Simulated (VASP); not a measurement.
Input of a VASP 6.6.1 run:

File INCAR:

```
  PREC = Accurate
  ENCUT = 500
  EDIFF = 1E-6
  ISMEAR = 0
  SIGMA = 0.1
  LREAL = F
  LASPH = T
  NELM = 120
  ALGO = Normal
  ISIF = 2
  LWAVE = F
  LCHARG = F
  GGA = PE
  NBANDS = 14
  GGA_COMPAT = F
```

File KPOINTS:

```
Automatic mesh
0
Gamma
  8 8 8
```

The input POSCAR:

```
KH4
1.0
    4.6360841831      0.0000000000      0.0000000000
    0.0000000000      4.6360841831      0.0000000000
    0.0000000000      0.0000000000      4.6360841831
K H
1 4
Direct
    0.0000000000      0.0000000000      0.0000000000
    0.5000000000      0.0000000000      0.0000000000
    0.0000000000      0.5000000000      0.0000000000
    0.0000000000      0.0000000000      0.5000000000
    0.5000000000      0.5000000000      0.5000000000
```

Potentials or basis: VASP PAW PBE potentials, release 64 (K_sv, H).

The run is started by

```sh
$ cat potpaw_PBE.64/K_sv/POTCAR potpaw_PBE.64/H/POTCAR > POTCAR
$ mpirun -np 1 vasp_std > vasp.out
```

Q: What does it give for the band gap on the k mesh?

A: Zero (an odd number of electrons rules out a gap without spin polarisation).

Q: What does it give for the pressure?

A: 0.0 GPa.

Caveat: an odd number of electrons without spin polarisation forces a metal; a magnetic or distorted state may lie lower.

The PBE single point behind this (5 atoms in its input) needed 40 s on one MPI rank of Intel Xeon 8481C. The host was shared with other jobs, which can slow a run.
